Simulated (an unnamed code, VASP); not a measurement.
# One calculation of ScCu, two programs

Contents of INCAR:

```
PREC = Accurate ; ENCUT = 520
EDIFF = 1E-6 ; ISMEAR = -1
SIGMA = 0.05 ; LREAL = F
LASPH = T ; NELM = 60
ALGO = Normal ; ISIF = 2
LWAVE = F ; LCHARG = F
NBANDS = 18
```

KPOINTS

```
Automatic mesh
0
Gamma
  11 11 11
```

File POSCAR:

```
ScCu
1.0
    3.2560000000     -0.0325600000     -0.0325600000
   -0.0325600000      3.2560000000     -0.0325600000
   -0.0325600000     -0.0325600000      3.2560000000
Sc Cu
1 1
Direct
    0.5000000000      0.5000000000      0.5000000000
    0.0000000000      0.0000000000      0.0000000000
```

Input for the unnamed code:

```yaml
crystal:
  lattice:
    - [3.256, -0.03256, -0.03256]
    - [-0.03256, 3.256, -0.03256]
    - [-0.03256, -0.03256, 3.256]
  atoms:
    - { symbol: Sc, position: [0.5, 0.5, 0.5] }
    - { symbol: Cu, position: [0.0, 0.0, 0.0] }
kpoints:
  mp_grid: { grid: [11, 11, 11] }
  band_path:
    path:
      - [0.0, 0.0, 0.0]
      - [0.5, 0.0, 0.0]
      - [0.5, -0.5, 0.5]
      - [0.4804921086, -0.5195078914, 0.4804921086]
      - [0.4804921086, 0.4804921086, 0.4804921086]
      - [0.0, 0.0, 0.0]
      - [0.5, -0.5, 0.0]
    npoints: 5
scf:
  occupations: { method: fermi_dirac, width: 0.05 }
hamiltonian:
  xc: lda
  pseudopotentials: { kind: all_electron, lapw: { basis_error: 0.0005 } }
output:
  forces: true
  stress: true
  eigenvalues: true
```

Change from the starting cell: equal xy, yz and zx shear strains of -2 %.

Alike in both runs: task single point; functional LDA; k mesh 11 × 11 × 11; occupations fermi-dirac, width 0.05 eV; no spin polarisation.

|  | VASP | unnamed code |
| --- | --- | --- |
| version | VASP 6.6.1 | unnamed code |
| potentials or method | VASP PAW LDA potentials, release 64 (Sc_sv, Cu), cutoff 520 eV | all-electron LAPW, scalar-relativistic |

The unnamed code gave:

- pressure (GPa): -7.5
- traceless stress, the component that is largest in VASP (GPa): 0.85

Q: What did VASP give for the same quantities?

A: Pressure (GPa): -6.9; traceless stress, the component that is largest in VASP (GPa): 0.85.

LDA's correlation is that of Perdew and Zunger in VASP and of Perdew and Wang (1992) in the unnamed code. The unnamed code ran all-electron here, and VASP with PAW potentials.

Cost of the runs:

|  | unnamed code | VASP |
| --- | --- | --- |
| wall time | 25 s | not given |
| run on | 1 thread | 1 core |
| processor | Intel Xeon Platinum 8488C (Sapphire Rapids) | virtual AMD Turin |
| launch command | `dft run input.yaml --threads 1 --pin off --max-ram 3072MiB --backend cpu --events-out ev --progress --plain --runs-dir out` | `mpirun -np 1 vasp_std > vasp.out` |

Each run was timed once on a host shared with other jobs, which can slow it. A time includes anything else that the run computed. The unnamed code was a development build. These times show the scale of the cost.
